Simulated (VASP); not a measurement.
# Al2GaP3 (Immm) in VASP: single point with PBE

Aim: the single point of Al2GaP3 with PBE.

Everything below comes from runs of VASP 6.6.1. Logs are shortened: lines on timing, memory, paths and dates and some standing lists are left out, and cuts for length are marked.

### Step 1. The cell of the first run

Symmetry: Immm, No. 71, orthorhombic system. The conventional cell has a = 4.516 Å, b = 4.882 Å, c = 9.954 Å, α = 90.00°, β = 90.00°, γ = 90.00°. Al (site symmetry mm2) has 3 P at 2.37 to 2.76 Å and 1 Al at 2.58 Å and 2 Ga at 2.60 Å within 3.1 Å. Ga (site symmetry mmm) has 4 Al at 2.60 Å and 8 P at 2.77 to 3.32 Å within 3.4 Å. P (site symmetry mm2) has 1 Al at 2.37 Å and 3 P at 2.61 to 2.63 Å and 2 Ga at 2.77 Å within 3.1 Å. P (site symmetry mmm) has 4 P at 2.61 Å and 4 Al at 2.76 Å and 4 Ga at 3.32 Å within 3.4 Å.

The cell was generated, and may not be a known phase.

### Step 2. Single point, PBE

Contents of INCAR:

```
PREC = Accurate
ENCUT = 500
EDIFF = 1E-6
ISMEAR = 0
SIGMA = 0.2
LREAL = False
LASPH = True
NELM = 120
ALGO = Normal
ISIF = 2
LWAVE = False
LCHARG = False
GGA = PE
NBANDS = 26
GGA_COMPAT = False
```

Contents of KPOINTS:

```
regular mesh
0
Gamma
  4 4 4
```

Contents of POSCAR:

```
Al2GaP3
1.0
   -2.2578309119      2.4408397319      4.9772254691
    2.2578309119     -2.4408397319      4.9772254691
    2.2578309119      2.4408397319     -4.9772254691
Al Ga P
2 1 3
Direct
    0.1296250271      0.1296250271      0.0000000000
    0.8703749729      0.8703749729      0.0000000000
    0.0000000000      0.5000000000      0.5000000000
    0.6320122993      0.6320122993      0.0000000000
    0.3679877007      0.3679877007      0.0000000000
    0.5000000000      0.0000000000      0.5000000000
```

Potentials or basis: VASP PAW PBE potentials, release 64 (Al, Ga_d, P).

Run with:

```sh
cat potpaw_PBE.64/Al/POTCAR potpaw_PBE.64/Ga_d/POTCAR potpaw_PBE.64/P/POTCAR > POTCAR
mpirun -np 1 vasp_std > vasp.out
```

OUTCAR:

```text
PREC = Accurate
   ENCUT = 500
   EDIFF = 1E-6
   ISMEAR = 0
   LREAL = False
   LASPH = True
   NELM = 120
   ISIF = 2
   GGA = PE

 ion  position               nearest neighbor table
   1  0.130  0.130  0.000-   5 2.37   2 2.58   3 2.60   3 2.60   6 2.76   6 2.76
   2  0.870  0.870  0.000-   4 2.37   1 2.58   3 2.60   3 2.60   6 2.76   6 2.76
   3  0.000  0.500  0.500-   1 2.60   2 2.60   1 2.60   2 2.60   4 2.77   5 2.77   5 2.77   4 2.77

   4  0.632  0.632  0.000-   2 2.37   6 2.61   6 2.61   5 2.63   3 2.77   3 2.77
   5  0.368  0.368  0.000-   1 2.37   6 2.61   6 2.61   4 2.63   3 2.77   3 2.77
   6  0.500  0.000  0.500-   4 2.61   5 2.61   4 2.61   5 2.61   1 2.76   2 2.76   1 2.76   2 2.76

  LATTYP: Found a body centered orthorhombic cell.
 ALAT       =     4.5156618238
 B/A-ratio  =     1.0810551486
 C/A-ratio  =     2.2044279059

  Lattice vectors:

 A1 = (  -2.2578309119,   2.4408397319,   4.9772254691)
 A2 = (   2.2578309119,  -2.4408397319,   4.9772254691)
 A3 = (   2.2578309119,   2.4408397319,  -4.9772254691)

Analysis of symmetry for initial positions (statically):
=====================================================================
 Subroutine PRICEL returns:
 Original cell was already a primitive cell.

 Routine SETGRP: Setting up the symmetry group for a
 body centered orthorhombic supercell.

 Subroutine GETGRP returns: Found  8 space group operations
 (whereof  8 operations were pure point group operations)
 out of a pool of  8 trial point group operations.

The static configuration has the point symmetry D_2h.

Analysis of symmetry for dynamics (positions and initial velocities):
=====================================================================
 Subroutine PRICEL returns:
 Original cell was already a primitive cell.

 Routine SETGRP: Setting up the symmetry group for a
 body centered orthorhombic supercell.

 Subroutine GETGRP returns: Found  8 space group operations
 (whereof  8 operations were pure point group operations)
 out of a pool of  8 trial point group operations.

The dynamic configuration has the point symmetry D_2h.

 Subroutine INISYM returns: Found  8 space group operations
 (whereof  8 operations are pure point group operations),
 and found     1 'primitive' translations

----------------------------------------------------------------------------------------

                                     Primitive cell
[... 94 lines left out ...]
   EDIFFG = 0.1E-04   stopping-criterion for IOM
   NSW    =      0    number of steps for IOM
   IBRION =     -1    ionic relax: 0-MD 1-quasi-New 2-CG
   NFREE  =      0    steps in history (QN), initial steepest desc. (CG)
   ISIF   =      2    stress and relaxation
   ISYM   =      2    0-nonsym 1-usesym 2-fastsym
   POTIM  = 0.5000    time-step for ionic-motion
   TEBEG  =    0.0;   TEEND  =   0.0 temperature during run
   PSTRESS=    0.0 pullay stress
   NELECT =      34.0000    total number of electrons
   NUPDOWN=      -1.0000    fix difference up-down
   EMIN   =  10.00;   EMAX   =-10.00  energy-range for DOS
   EFERMI =   0.00;   METHOD = LEGACY
   ISMEAR =     0;   SIGMA  =   0.20  broadening in eV -4-tet -1-fermi 0-gaus
   EFERMI_NEDOS =   21; number of points for ismear=-14 and -15
   IALGO  =     38    algorithm
   IMIX   =      4    mixing-type and parameters
     AMIX     =   0.40;   BMIX     =  1.00
     AMIX_MAG =   1.60;   BMIX_MAG =  1.00
  volume/ion in A,a.u.               =      18.29       123.40
  Fermi-wavevector in a.u.,A,eV,Ry     =   1.107835  2.093505 16.698413  1.227299
  Thomas-Fermi vector in A             =   2.244355
   LORBIT       =      0    0 simple, 1 ext, 2 COOP (PROOUT), +10 PAW based schemes
   GGA     = PE    functional components
   LHFCALC =     F    Hartree Fock is set to
   AEXX    =    0.0000 exact exchange contribution
   IVDW    =     0    specifies the selected vdW correction
   LEPSILON=     F    determine dielectric tensor
   LRPA    =     F    only Hartree local field effects (RPA)
 non-spin polarized calculation
 Gauss-broadening in eV      SIGMA  =   0.20
  energy-cutoff  :      500.00
  volume of cell :      109.72
 maximum number of plane-waves:      2819
 NGX is ok and might be reduce to    48

 number of electron      33.9999998 magnetization

 Free energy of the ion-electron system (eV)
  ---------------------------------------------------
  ext. energy  EPLUGINS =         0.00000000
  ---------------------------------------------------
  free energy    TOTEN  =       -24.95796071 eV

  energy without entropy =      -24.92120851  energy(sigma->0) =      -24.93958461

 E-fermi :   6.7526     XC(G=0): -10.1381

 val. band max:        6.7243368966   @ k =   0.5000   0.0000  -0.0000
 cond. band min:       6.9320229810   @ k =   0.2500   0.0000  -0.0000
 fundamental gap:      0.2076860845
 Fermi energy:         6.7525849426

 k-point     1 :       0.0000    0.0000    0.0000
  band No.  band energies     occupation
      1      -8.2142      2.00000
      2      -8.1418      2.00000
      3      -8.1380      2.00000
      4      -8.1224      2.00000
      5      -8.0972      2.00000
      6      -7.1600      2.00000
[... 511 lines left out ...]
     25      10.2643      0.00000
     26      10.7362      0.00000

------------------------ aborting loop because EDIFF is reached ----------------------------------------

  FORCE on cell =-STRESS in cart. coord.  units (eV):
  Direction    XX          YY          ZZ          XY          YZ          ZX
  --------------------------------------------------------------------------------------
  -------------------------------------------------------------------------------------
  Total       -0.0908680     -0.1412151      0.0676904      0.0000000      0.0000000      0.0000000
  in kB       -1.3269163     -2.0621193      0.9884609      0.0000000      0.0000000      0.0000000
  external PRESSURE =      -0.8001916 kB  Pullay stress =       0.0000000 kB

 VOLUME and BASIS-vectors are now :
 -----------------------------------------------------------------------------
  energy-cutoff  :      500.00
  volume of cell :      109.72
      direct lattice vectors                 reciprocal lattice vectors
    -2.257830912  2.440839732  4.977225469     0.000000000  0.204847534  0.100457575
     2.257830912 -2.440839732  4.977225469     0.221451481  0.000000000  0.100457575
     2.257830912  2.440839732 -4.977225469     0.221451481  0.204847534  0.000000000

 POSITION                                       TOTAL-FORCE (eV/Angst)
 -----------------------------------------------------------------------------------
      0.00000      0.00000      1.29035         0.000000      0.000000     -0.005012
      0.00000      0.00000      8.66410        -0.000000     -0.000000      0.005012
      2.25783      0.00000      0.00000         0.000000      0.000000     -0.000000
      0.00000      0.00000      6.29134        -0.000000      0.000000     -0.021608
      0.00000      0.00000      3.66312        -0.000000     -0.000000      0.021608
      0.00000      2.44084      0.00000         0.000000      0.000000     -0.000000
 -----------------------------------------------------------------------------------
    total drift:                                0.000000      0.000000     -0.000000

  FREE ENERGIE OF THE ION-ELECTRON SYSTEM (eV)
  ---------------------------------------------------
  free  energy   TOTEN  =       -24.9579607079 eV

  energy  without entropy=      -24.9212085127  energy(sigma->0) =      -24.93958461
```

OSZICAR:

```text
N       E                     dE             d eps       ncg     rms          rms(c)
DAV:   1     0.183857210749E+03    0.18386E+03   -0.14034E+04   958   0.138E+03
DAV:   2    -0.127479911872E+01   -0.18513E+03   -0.17170E+03  1008   0.325E+02
DAV:   3    -0.243585094523E+02   -0.23084E+02   -0.22028E+02  1212   0.923E+01
DAV:   4    -0.252845216804E+02   -0.92601E+00   -0.91607E+00  1146   0.180E+01
DAV:   5    -0.253104292782E+02   -0.25908E-01   -0.25879E-01  1302   0.317E+00    0.698E+00
DAV:   6    -0.250374971516E+02    0.27293E+00   -0.28019E-01  1198   0.435E+00    0.413E+00
DAV:   7    -0.249576955873E+02    0.79802E-01   -0.23255E-01  1092   0.248E+00    0.730E-01
DAV:   8    -0.249579657551E+02   -0.27017E-03   -0.21727E-02  1104   0.922E-01    0.200E-01
DAV:   9    -0.249578870650E+02    0.78690E-04   -0.18917E-03  1190   0.251E-01    0.758E-02
DAV:  10    -0.249579378055E+02   -0.50741E-04   -0.18043E-04  1194   0.807E-02    0.311E-02
DAV:  11    -0.249579589552E+02   -0.21150E-04   -0.29699E-05  1092   0.302E-02    0.104E-02
DAV:  12    -0.249579604090E+02   -0.14538E-05   -0.22670E-06  1052   0.925E-03    0.332E-03
DAV:  13    -0.249579607079E+02   -0.29896E-06   -0.62503E-07   638   0.460E-03
   1 F= -.24957961E+02 E0= -.24939585E+02  d E =-.367522E-01
```

stdout:

```text
POSCAR found type information on POSCAR AlGaP
 POSCAR found :  3 types and       6 ions
 scaLAPACK will be used
 LDA part: xc-table for (Slater+PW92), standard interpolation
 POSCAR, INCAR and KPOINTS ok, starting setup
 FFT: planning ... GRIDC
 FFT: planning ... GRID_SOFT
 FFT: planning ... GRID
 WAVECAR not read
 entering main loop
```

Run time: 57 s. Hardware: 1 thread of Intel Xeon 8481C, shared host; peak memory 0.33 GiB.

What came out:

* Free energy: -24.9580 eV
* Pressure: -0.1 GPa
* Largest force: 0.022 eV/Å
* Band gap on the k mesh: zero (bands 17 and 18 overlap by 1.87 eV)

Forces in eV/Å, atoms in the order of the input:
```
Al   0.000  0.000 -0.005
Al   0.000  0.000  0.005
Ga   0.000  0.000  0.000
P    0.000  0.000 -0.022
P    0.000  0.000  0.022
P    0.000  0.000  0.000
```

Caveat: the k points lie up to 0.38 Å⁻¹ apart, too coarse for converged energies and pressures of a metal.

The gap in the log of VASP goes by the Fermi energy; the results here count the filled bands.